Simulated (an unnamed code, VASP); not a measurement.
One calculation of H3C2, two programs

```
CELL_PARAMETERS angstrom
1.21546 0.70175 6.93860
-1.21546 0.70175 6.93860
0.00000 -1.40349 6.93860
ATOMIC_POSITIONS crystal
H 0.00000 0.00000 0.00000
H 0.25757 0.25757 0.25757
H 0.74243 0.74243 0.74243
C 0.38624 0.38624 0.38624
C 0.61376 0.61376 0.61376
```

Alike in both runs: functional PBE; k mesh 12 × 12 × 12; occupations gaussian, width 0.1 eV; no spin polarisation.

The unnamed code relaxed the structure, and its values are those at the end. VASP's run is a single point on that final structure, the one shown.

|  | VASP | unnamed code |
| --- | --- | --- |
| version | VASP 6.6.1 | unnamed code |
| potentials or method | VASP PAW PBE potentials, release 64 (H, C) | scalar-relativistic, plane waves, PAW |
| plane-wave cutoff (eV) | 520 | 420 |
| valence electrons in the cell | 11 | 11 |

```tsv
	VASP	unnamed code	unnamed code less VASP
gap on the k mesh at the Fermi level (eV)	none	none	-
pressure (GPa)	-0.3	-0.1	+0.12
rms of the force components (eV/Å)	0.008	0.009	+0.0007
```

A gap of «none» marks a metal or a gap that the smearing closes.

How long it took:

- unnamed code: 7.1 s of wall time on 1 thread of an Intel Xeon 6975P-C (Granite Rapids), started by `dft run input.yaml --threads 1 --pin off --max-ram 2560MiB --backend cpu --events-out ev --progress --plain --runs-dir out`.

Each time is that of a single run on a shared host, so it is rough. The unnamed code's time covers its whole relaxation, of 3 steps. The unnamed code was a development build.
